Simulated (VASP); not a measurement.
# PbS (Fm-3m) in VASP: a series of runs

The runs below take PbS through single point, with PBE.

Everything below comes from runs of VASP 6.6.1. Logs are shortened: lines on timing, memory, paths and dates and some standing lists are left out, and cuts for length are marked.

## 1. The cell of the first run

The structure is cubic, space group Fm-3m (No. 225). The conventional cell has a = 5.931 Å, b = 5.931 Å, c = 5.931 Å, α = 90.00°, β = 90.00°, γ = 90.00°. Within 3.9 Å of Pb (site symmetry m-3m) lie 6 S at 2.97 Å. Within 3.9 Å of S (site symmetry m-3m) lie 6 Pb at 2.97 Å.

## 2. Single point, PBE

INCAR reads:

```
  PREC = Accurate
  ENCUT = 500
  EDIFF = 1E-6
  ISMEAR = 0
  SIGMA = 0.05
  LREAL = F
  LASPH = T
  NELM = 120
  ALGO = Normal
  ISIF = 2
  LWAVE = F
  LCHARG = F
  GGA = PE
  NBANDS = 17
  GGA_COMPAT = F
```

KPOINTS reads:

```
Automatic mesh
0
Gamma
  3 3 3
```

POSCAR reads:

```
PbS
1.0
    0.0000000000      2.9657500000      2.9657500000
    2.9657500000      0.0000000000      2.9657500000
    2.9657500000      2.9657500000      0.0000000000
Pb S
1 1
Direct
    0.0000000000      0.0000000000      0.0000000000
    0.5000000000      0.5000000000      0.5000000000
```

Potentials or basis: VASP PAW PBE potentials, release 64 (Pb_d, S).

Started as:

```
> cat potpaw_PBE.64/Pb_d/POTCAR potpaw_PBE.64/S/POTCAR > POTCAR
> mpirun -np 1 vasp_std > vasp.out
```

OUTCAR:

```text
PREC = Accurate
   ENCUT = 500
   EDIFF = 1E-6
   ISMEAR = 0
   LREAL = F
   LASPH = T
   NELM = 120
   ISIF = 2
   GGA = PE

 ion  position               nearest neighbor table
   1  0.000  0.000  0.000-   2 2.97   2 2.97   2 2.97   2 2.97   2 2.97   2 2.97
   2  0.500  0.500  0.500-   1 2.97   1 2.97   1 2.97   1 2.97   1 2.97   1 2.97

  LATTYP: Found a face centered cubic cell.
 ALAT       =     5.9315000000

  Lattice vectors:

 A1 = (   0.0000000000,   2.9657500000,   2.9657500000)
 A2 = (   2.9657500000,   0.0000000000,   2.9657500000)
 A3 = (   2.9657500000,   2.9657500000,   0.0000000000)

Analysis of symmetry for initial positions (statically):
=====================================================================
 Subroutine PRICEL returns:
 Original cell was already a primitive cell.

 Routine SETGRP: Setting up the symmetry group for a
 face centered cubic supercell.

 Subroutine GETGRP returns: Found 48 space group operations
 (whereof 48 operations were pure point group operations)
 out of a pool of 48 trial point group operations.

The static configuration has the point symmetry O_h .

Analysis of symmetry for dynamics (positions and initial velocities):
=====================================================================
 Subroutine PRICEL returns:
 Original cell was already a primitive cell.

 Routine SETGRP: Setting up the symmetry group for a
 face centered cubic supercell.

 Subroutine GETGRP returns: Found 48 space group operations
 (whereof 48 operations were pure point group operations)
 out of a pool of 48 trial point group operations.

The dynamic configuration has the point symmetry O_h .

 Subroutine INISYM returns: Found 48 space group operations
 (whereof 48 operations are pure point group operations),
 and found     1 'primitive' translations

----------------------------------------------------------------------------------------

                                     Primitive cell

  volume of cell :      52.1715

  direct lattice vectors                    reciprocal lattice vectors
     0.000000000  2.965750000  2.965750000    -0.168591419  0.168591419  0.168591419
     2.965750000  0.000000000  2.965750000     0.168591419 -0.168591419  0.168591419
     2.965750000  2.965750000  0.000000000     0.168591419  0.168591419 -0.168591419

  length of vectors
     4.194203873  4.194203873  4.194203873     0.292008903  0.292008903  0.292008903

  position of ions in fractional coordinates (direct lattice)
     0.000000000  0.000000000  0.000000000
     0.500000000  0.500000000  0.500000000

  ion indices of the primitive-cell ions
   primitive index   ion index
                 1           1
                 2           2

----------------------------------------------------------------------------------------

 KPOINTS: Automatic mesh

Automatic generation of k-mesh.
 Grid dimensions read from file:
 generate k-points for:    3    3    3

 Generating k-lattice:

  Cartesian coordinates                     Fractional coordinates (reciprocal lattice)
    -0.056197140  0.056197140  0.056197140     0.333333333  0.000000000  0.000000000
     0.056197140 -0.056197140  0.056197140     0.000000000  0.333333333  0.000000000
     0.056197140  0.056197140 -0.056197140     0.000000000  0.000000000  0.333333333

  Length of vectors
     0.097336301  0.097336301  0.097336301

  Shift w.r.t. Gamma in fractional coordinates (k-lattice)
     0.000000000  0.000000000  0.000000000

 Subroutine IBZKPT returns following result:
 ===========================================

 Found      4 irreducible k-points:

 Following reciprocal coordinates:
            Coordinates               Weight
  0.000000  0.000000  0.000000      1.000000
  0.333333  0.000000  0.000000      8.000000
  0.333333  0.333333  0.000000      6.000000
 -0.333333  0.333333  0.000000     12.000000
   k-points           NKPTS =      4   k-points in BZ     NKDIM =      4   number of bands    NBANDS=     17
   number of dos      NEDOS =    301   number of ions     NIONS =      2
   total plane-waves  NPLWV =  32768
   dimension x,y,z NGX =    32 NGY =   32 NGZ =   32
   dimension x,y,z NGXF=    64 NGYF=   64 NGZF=   64
   ions per type =               1   1
   NGX,Y,Z   is equivalent  to a cutoff of  12.68, 12.68, 12.68 a.u.
   NGXF,Y,Z  is equivalent  to a cutoff of  25.37, 25.37, 25.37 a.u.
 SYSTEM =  unknown system
   PREC   = accura    normal or accurate (medium, high low for compatibility)
   ISTART =      0    job   : 0-new  1-cont  2-samecut
   ICHARG =      2    charge: 1-file 2-atom 10-const
   ISPIN  =      1    spin polarized calculation?
   LNONCOLLINEAR =      F non collinear calculations
   LSORBIT =      F    spin-orbit coupling
   LASPH  =      T    aspherical Exc in radial PAW
   ENCUT  =  500.0 eV  36.75 Ry    6.06 a.u.   7.65  7.65  7.65*2*pi/ulx,y,z
   NELM   =    120;   NELMIN=  2; NELMDL= -5     # of ELM steps
   EDIFF  = 0.1E-05   stopping-criterion for ELM
   LREAL  =      F    real-space projection
[... 7 lines left out ...]
   TEBEG  =    0.0;   TEEND  =   0.0 temperature during run
   PSTRESS=    0.0 pullay stress
   NELECT =      20.0000    total number of electrons
   NUPDOWN=      -1.0000    fix difference up-down
   EMIN   =  10.00;   EMAX   =-10.00  energy-range for DOS
   EFERMI =   0.00;   METHOD = LEGACY
   ISMEAR =     0;   SIGMA  =   0.05  broadening in eV -4-tet -1-fermi 0-gaus
   EFERMI_NEDOS =   21; number of points for ismear=-14 and -15
   IALGO  =     38    algorithm
   IMIX   =      4    mixing-type and parameters
     AMIX     =   0.40;   BMIX     =  1.00
     AMIX_MAG =   1.60;   BMIX_MAG =  1.00
  volume/ion in A,a.u.               =      26.09       176.04
  Fermi-wavevector in a.u.,A,eV,Ry     =   1.189251  2.247359 19.242973  1.414319
  Thomas-Fermi vector in A             =   2.325363
   LORBIT       =      0    0 simple, 1 ext, 2 COOP (PROOUT), +10 PAW based schemes
   GGA     = PE    functional components
   LHFCALC =     F    Hartree Fock is set to
   AEXX    =    0.0000 exact exchange contribution
   IVDW    =     0    specifies the selected vdW correction
   LEPSILON=     F    determine dielectric tensor
   LRPA    =     F    only Hartree local field effects (RPA)
 non-spin polarized calculation
 Gauss-broadening in eV      SIGMA  =   0.05
  energy-cutoff  :      500.00
  volume of cell :       52.17
 maximum number of plane-waves:      1363
 NGX is ok and might be reduce to    30

 number of electron      19.9999998 magnetization

 Free energy of the ion-electron system (eV)
  ---------------------------------------------------
  ext. energy  EPLUGINS =         0.00000000
  ---------------------------------------------------
  free energy    TOTEN  =        -8.87078556 eV

  energy without entropy =       -8.87078556  energy(sigma->0) =       -8.87078556

 E-fermi :   5.3004     XC(G=0):  -9.7009

 val. band max:        5.0560033845   @ k =   0.3333   0.0000   0.0000
 cond. band min:       7.2730381284   @ k =   0.3333   0.0000   0.0000
 fundamental gap:      2.2170347439
 Fermi energy:         5.3003921033

 k-point     1 :       0.0000    0.0000    0.0000
  band No.  band energies     occupation
      1     -11.0302      2.00000
      2     -11.0302      2.00000
      3     -11.0302      2.00000
      4     -11.0153      2.00000
      5     -11.0153      2.00000
      6      -7.8125      2.00000
      7      -0.2414      2.00000
      8       3.6112      2.00000
      9       3.6112      2.00000
     10       3.6112      2.00000
     11      11.0206      0.00000
     12      11.0206      0.00000
     13      11.0206      0.00000
     14      12.5339      0.00000
     15      12.5339      0.00000
     16      12.5339      0.00000
     17      14.4616      0.00000

 k-point     2 :       0.3333    0.0000    0.0000
  band No.  band energies     occupation
      1     -11.0413      2.00000
      2     -11.0413      2.00000
      3     -11.0274      2.00000
      4     -10.9927      2.00000
      5     -10.9927      2.00000
      6      -6.9923      2.00000
      7      -2.3268      2.00000
      8       3.8737      2.00000
      9       3.8737      2.00000
     10       5.0560      2.00000
     11       7.2730      0.00000
     12       8.3652      0.00000
     13       8.3652      0.00000
     14      13.1718      0.00000
     15      14.5429      0.00000
     16      14.5429      0.00000
     17      18.0552      0.00000

 k-point     3 :       0.3333    0.3333    0.0000
  band No.  band energies     occupation
      1     -11.1181      2.00000
      2     -11.0492      2.00000
      3     -10.9959      2.00000
      4     -10.9851      2.00000
      5     -10.9851      2.00000
      6      -6.6811      2.00000
      7      -1.6217      2.00000
      8       2.5488      2.00000
      9       2.6441      2.00000
     10       2.6441      2.00000
     11       9.5412      0.00000
     12      10.0582      0.00000
     13      11.0135      0.00000
     14      11.0135      0.00000
     15      16.1332      0.00000
     16      16.7503      0.00000
     17      17.2127      0.00000

 k-point     4 :      -0.3333    0.3333    0.0000
  band No.  band energies     occupation
      1     -11.1066      2.00000
      2     -11.0199      2.00000
      3     -11.0181      2.00000
      4     -10.9969      2.00000
      5     -10.9834      2.00000
      6      -6.2372      2.00000
      7      -2.4277      2.00000
      8       1.3201      2.00000
      9       3.1906      2.00000
     10       3.8521      2.00000
     11       8.4537      0.00000
     12       9.2151      0.00000
     13      10.5419      0.00000
     14      13.0321      0.00000
     15      15.3255      0.00000
     16      16.0067      0.00000
     17      17.7058      0.00000

------------------------ aborting loop because EDIFF is reached ----------------------------------------

  FORCE on cell =-STRESS in cart. coord.  units (eV):
  Direction    XX          YY          ZZ          XY          YZ          ZX
  --------------------------------------------------------------------------------------
  -------------------------------------------------------------------------------------
  Total        0.3561265      0.3561265      0.3561265     -0.0000000      0.0000000      0.0000000
  in kB       10.9365739     10.9365739     10.9365739     -0.0000000      0.0000000      0.0000000
  external PRESSURE =      10.9365739 kB  Pullay stress =       0.0000000 kB

 VOLUME and BASIS-vectors are now :
 -----------------------------------------------------------------------------
  energy-cutoff  :      500.00
  volume of cell :       52.17
      direct lattice vectors                 reciprocal lattice vectors
     0.000000000  2.965750000  2.965750000    -0.168591419  0.168591419  0.168591419
     2.965750000  0.000000000  2.965750000     0.168591419 -0.168591419  0.168591419
     2.965750000  2.965750000  0.000000000     0.168591419  0.168591419 -0.168591419

 POSITION                                       TOTAL-FORCE (eV/Angst)
 -----------------------------------------------------------------------------------
      0.00000      0.00000      0.00000        -0.000000     -0.000000      0.000000
      2.96575      2.96575      2.96575         0.000000      0.000000     -0.000000
 -----------------------------------------------------------------------------------
    total drift:                                0.000000     -0.000000     -0.000000

  FREE ENERGIE OF THE ION-ELECTRON SYSTEM (eV)
  ---------------------------------------------------
  free  energy   TOTEN  =        -8.8707855559 eV

  energy  without entropy=       -8.8707855559  energy(sigma->0) =       -8.87078556
```

Run time: 12 s. Hardware: 1 thread of Intel Xeon 8259CL, shared host; peak memory 0.17 GiB.

Results:

| Item | Value |
| --- | --- |
| Free energy | -8.8708 eV |
| Pressure | 1.1 GPa |

Levels at points of the mesh, in eV from the Fermi level:
```csv
k point,band 8,band 9,band 10,band 11,band 12,band 13
"(0.00, 0.00, 0.00)",-1.69,-1.69,-1.69,5.72,5.72,5.72
```

Caveat: the k points lie up to 0.61 Å⁻¹ apart; this odd mesh misses L, so gap, dielectric constants and Born charges aren't listed; spin-orbit coupling is left out, which moves the levels of the heavy elements.

## 3. Single point, PBE

INCAR reads:

```
PREC = Accurate
ENCUT = 500
EDIFF = 1E-6
ISMEAR = 0
SIGMA = 0.05
LREAL = False
LASPH = True
NELM = 120
ALGO = Normal
ISIF = 2
LWAVE = False
LCHARG = True
GGA = PE
LELF = True
LVHAR = True
NBANDS = 17
GGA_COMPAT = False
```

KPOINTS reads:

```
regular mesh
0
Gamma
  4 4 4
```

POSCAR is that of step 2.

Potentials or basis: VASP PAW PBE potentials, release 64 (Pb_d, S).

Started as:

```
> cat potpaw_PBE.64/Pb_d/POTCAR potpaw_PBE.64/S/POTCAR > POTCAR
> mpirun -np 1 vasp_std > vasp.out
```

OUTCAR:

```text
PREC = Accurate
   ENCUT = 500
   EDIFF = 1E-6
   ISMEAR = 0
   LREAL = False
   LASPH = True
   NELM = 120
   ISIF = 2
   GGA = PE

 ion  position               nearest neighbor table
   1  0.000  0.000  0.000-   2 2.97   2 2.97   2 2.97   2 2.97   2 2.97   2 2.97
   2  0.500  0.500  0.500-   1 2.97   1 2.97   1 2.97   1 2.97   1 2.97   1 2.97

  LATTYP: Found a face centered cubic cell.
 ALAT       =     5.9315000000

  Lattice vectors:

 A1 = (   0.0000000000,   2.9657500000,   2.9657500000)
[... 328 lines left out ...]
------------------------ aborting loop because EDIFF is reached ----------------------------------------

  FORCE on cell =-STRESS in cart. coord.  units (eV):
  Direction    XX          YY          ZZ          XY          YZ          ZX
  --------------------------------------------------------------------------------------
  -------------------------------------------------------------------------------------
  Total        0.7318992      0.7318992      0.7318992     -0.0000000      0.0000000      0.0000000
  in kB       22.4764757     22.4764757     22.4764757     -0.0000000      0.0000000      0.0000000
  external PRESSURE =      22.4764757 kB  Pullay stress =       0.0000000 kB

 VOLUME and BASIS-vectors are now :
 -----------------------------------------------------------------------------
  energy-cutoff  :      500.00
  volume of cell :       52.17
      direct lattice vectors                 reciprocal lattice vectors
     0.000000000  2.965750000  2.965750000    -0.168591419  0.168591419  0.168591419
     2.965750000  0.000000000  2.965750000     0.168591419 -0.168591419  0.168591419
     2.965750000  2.965750000  0.000000000     0.168591419  0.168591419 -0.168591419

 POSITION                                       TOTAL-FORCE (eV/Angst)
 -----------------------------------------------------------------------------------
      0.00000      0.00000      0.00000         0.000000     -0.000000     -0.000000
      2.96575      2.96575      2.96575         0.000000      0.000000      0.000000
 -----------------------------------------------------------------------------------
    total drift:                                0.000000     -0.000000     -0.000000

  FREE ENERGIE OF THE ION-ELECTRON SYSTEM (eV)
  ---------------------------------------------------
  free  energy   TOTEN  =        -8.7419015375 eV

  energy  without entropy=       -8.7419015311  energy(sigma->0) =       -8.74190153
```

Wall time 17 s (1 thread of Intel Xeon 8259CL, shared host); peak memory 0.17 GiB.

Results:

- Free energy: -8.7419 eV
- Pressure: 2.2 GPa
- Band gap on the k mesh: 0.36 eV

Levels at points of the mesh, in eV from the valence-band top:
```
           k point  band 8  band 9  band 10  band 11  band 12  band 13
(0.00, 0.00, 0.00)   -2.17   -2.17    -2.17     5.21     5.21     5.21
(0.50, 0.00, 0.00)   -1.78   -1.78     0.00     0.36     1.96     1.96
(0.50, 0.50, 0.00)   -5.20   -3.44    -3.44     3.86     5.58     5.68
```

Caveat: the k points lie up to 0.46 Å⁻¹ apart; spin-orbit coupling is left out, which moves the levels of the heavy elements.

## 4. Single point, PBE

INCAR is that of step 3.

KPOINTS reads:

```
Automatic mesh
0
Gamma
  5 5 5
```

POSCAR is that of step 3.

Started as:

```
> cat potpaw_PBE.64/Pb_d/POTCAR potpaw_PBE.64/S/POTCAR > POTCAR
> mpirun -np 1 vasp_std > vasp.out
```

Run time: 17 s. Hardware: 1 thread of Intel Xeon 8259CL, shared host; peak memory 0.17 GiB.

It converged, with:

* Free energy: -8.7685 eV
* Pressure: 2.0 GPa

Levels at points of the mesh, in eV from the Fermi level:
| k point | band 7 | band 8 | band 9 | band 10 | band 11 | band 12 | band 13 | band 14 |
| --- | --- | --- | --- | --- | --- | --- | --- | --- |
| (0.00, 0.00, 0.00) | -5.95 | -2.09 | -2.09 | -2.09 | 5.30 | 5.30 | 5.30 | 6.82 |

Caveat: this odd mesh misses L, so gap, dielectric constants and Born charges aren't listed; spin-orbit coupling is left out, which moves the levels of the heavy elements.

## 5. Single point, PBE

INCAR reads:

```
PREC     = Accurate       # precision mode
ENCUT    = 500            # plane-wave cutoff, eV
EDIFF    = 1E-6           # SCF threshold, eV
ISMEAR   = 0              # smearing method
SIGMA    = 0.05           # smearing width, eV
LREAL    = False          # projectors in reciprocal space
LASPH    = True           # aspherical terms in the spheres
NELM     = 120            # most SCF steps
ALGO     = Normal         # electronic algorithm
ISIF     = 2              # what is computed and relaxed
LWAVE    = False          # write WAVECAR
LCHARG   = False          # write CHGCAR
GGA      = PE             # functional
NBANDS   = 17             # bands
GGA_COMPAT= False
```

KPOINTS reads:

```
regular mesh
0
Gamma
  6 6 6
```

POSCAR is that of step 4.

Started as:

```
> cat potpaw_PBE.64/Pb_d/POTCAR potpaw_PBE.64/S/POTCAR > POTCAR
> mpirun -np 1 vasp_std > vasp.out
```

Run time: 22 s. Hardware: 1 thread of Intel Xeon 8259CL, shared host; peak memory 0.17 GiB.

The run converged. Its results:

- Free energy: -8.7575 eV
- Pressure: 2.1 GPa
- Band gap on the k mesh: 0.37 eV

Levels at points of the mesh, in eV from the valence-band top:
```
           k point  band 8  band 9  band 10  band 11  band 12  band 13
(0.00, 0.00, 0.00)   -2.17   -2.17    -2.17     5.21     5.21     5.21
(0.50, 0.00, 0.00)   -1.78   -1.78     0.00     0.37     1.96     1.96
(0.50, 0.50, 0.00)   -5.20   -3.44    -3.44     3.86     5.58     5.68
```

Caveat: spin-orbit coupling is left out, which moves the levels of the heavy elements.

## 6. Summary

| k mesh | gap on the mesh (eV) | pressure (GPa) |
| --- | --- | --- |
| 3 × 3 × 3 | - | 1.1 |
| 4 × 4 × 4 | 0.36 | 2.2 |
| 5 × 5 × 5 | - | 2.0 |
| 6 × 6 × 6 | 0.37 | 2.1 |

Alike in all rows: task single point; level PBE; potentials or basis VASP PAW PBE potentials, release 64 (Pb_d, S); no spin polarisation; cell as given; cutoff (eV) 500; smearing gaussian 0.05 eV.

Caveats: some runs use coarse meshes; spin-orbit coupling is left out, which moves the levels of the heavy elements.

Absolute energies hang on the potentials; compare differences alone.
